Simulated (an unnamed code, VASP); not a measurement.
## N: VASP beside the unnamed code

File POSCAR:

```
N
1.0
    1.8891879181      0.0000000000      0.0000000000
    0.0000000000      1.8891879181      0.0000000000
    0.0000000000      0.0000000000      1.8891879181
N
1
Direct
    0.0000000000      0.0000000000      0.0000000000
```

INCAR.step1

```
SYSTEM = N
PREC = Accurate
ENCUT = 660
ISMEAR = 0
SIGMA = 0.1
LREAL = .False.
LASPH = .True.
NELM = 120
NBANDS = 8
GGA = PE
ALGO = Normal
EDIFF = 1E-5
LWAVE = .True.
LCHARG = .False.
GGA_COMPAT = .False.
```

Contents of INCAR.step2:

```
SYSTEM = N
PREC = Accurate
ENCUT = 660
EDIFF = 1E-6
ISMEAR = 0
SIGMA = 0.1
LREAL = .False.
LASPH = .True.
NELM = 120
ALGO = Normal
ISIF = 2
LWAVE = .False.
LCHARG = .False.
METAGGA = R2SCAN
LMIXTAU = .True.
NBANDS = 8
ISTART = 1
GGA_COMPAT = .False.
```

The input KPOINTS:

```
Automatic mesh
0
Gamma
  10 10 10
  0 0 0
```

Input for the unnamed code:

```yaml
crystal:
  lattice:
    - [1.8891879181, 0.0, 0.0]
    - [0.0, 1.8891879181, 0.0]
    - [0.0, 0.0, 1.8891879181]
  atoms:
    - { symbol: "N", position: [0.0, 0.0, 0.0] }
basis:
  ecutwfc: 500
kpoints:
  mp_grid: { grid: [10, 10, 10] }
hamiltonian:
  xc: r2scan
scf:
  occupations: { method: gaussian, width: 0.1 }
output:
  forces: true
  stress: true
  eigenvalues: true
```

Alike in both runs: task single point; functional r2SCAN; k mesh 10 × 10 × 10; occupations gaussian, width 0.1 eV; no spin polarisation.

|  | VASP | unnamed code |
| --- | --- | --- |
| version | VASP 6.6.1 | unnamed code |
| potentials or method | VASP PAW PBE potentials, release 64 (N) | scalar-relativistic, plane waves, PAW |
| plane-wave cutoff (eV) | 660 | 500 |
| valence electrons in the cell | 5 | 5 |

The unnamed code gave:

- gap on the k mesh at the Fermi level (eV): none
- pressure (GPa): -14.8

Q: What did VASP give for the same quantities?

A: gap on the k mesh at the Fermi level (eV): none; pressure (GPa): -15.0.

VASP's potentials were made for PBE, not for r2SCAN. A gap of «none» marks a metal or a gap that the smearing closes.
